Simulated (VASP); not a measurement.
NaI:

```
Na I
1.0
     5.46783    0.00000    0.00000
    -2.73392    4.73528    0.00000
     0.00000    0.00000    6.52912
Na I
2 2
Cartesian
  0.0000 3.1569 1.6323
  2.7339 1.5784 4.8968
  2.7339 1.5784 1.6323
  0.0000 3.1569 4.8968
```

* Program: VASP 6.6.1
* Task: relaxation of cell and atoms
* Functional: PBEsol
* Potentials or basis: VASP PAW PBE potentials, release 64 (Na_pv, I)
* Cutoff: 600 eV
* k mesh: 6 × 6 × 4
* Occupations: fermi-dirac, width 0.02 eV
* Spin: no spin polarisation

At the start: pressure -0.5 GPa; volume 42.26 Å³/atom.

Question: How do energy, volume and symmetry change on relaxing?

Answer: Over 4 steps the energy falls by 3.4 meV/atom and the volume is 40.36 Å³/atom (-4.5 %); space group P6_3/mmc (No. 194, to 0.1 Å) before and after.

Step by step:
```csv
step,energy change (eV),largest force (eV/Å),pressure (GPa),volume (Å³)
1,0.0000,0.0000,-0.54,169.05
2,-0.0095,0.0000,-0.31,165.60
3,-0.0138,0.0000,-0.01,161.57
4,-0.0138,0.0000,0.01,161.42
```

Final structure:
```
Na I
1.0
     5.39508    0.00000    0.00000
    -2.69754    4.67228    0.00000
     0.00000    0.00000    6.40381
Na I
2 2
Cartesian
  0.0000 3.1149 1.6010
  2.6975 1.5574 4.8029
  2.6975 1.5574 1.6010
  0.0000 3.1149 4.8029
```

Caveat: the PAW data sets were made with another functional, which shifts forces and pressure a little.

Run time: the PBEsol cell relaxation behind this (4 atoms in its input) needed 7.5 min of wall time on one MPI rank of Intel Xeon 8259CL. The command was `mpirun -np 1 vasp_std > vasp.out`. The host was shared with other jobs.
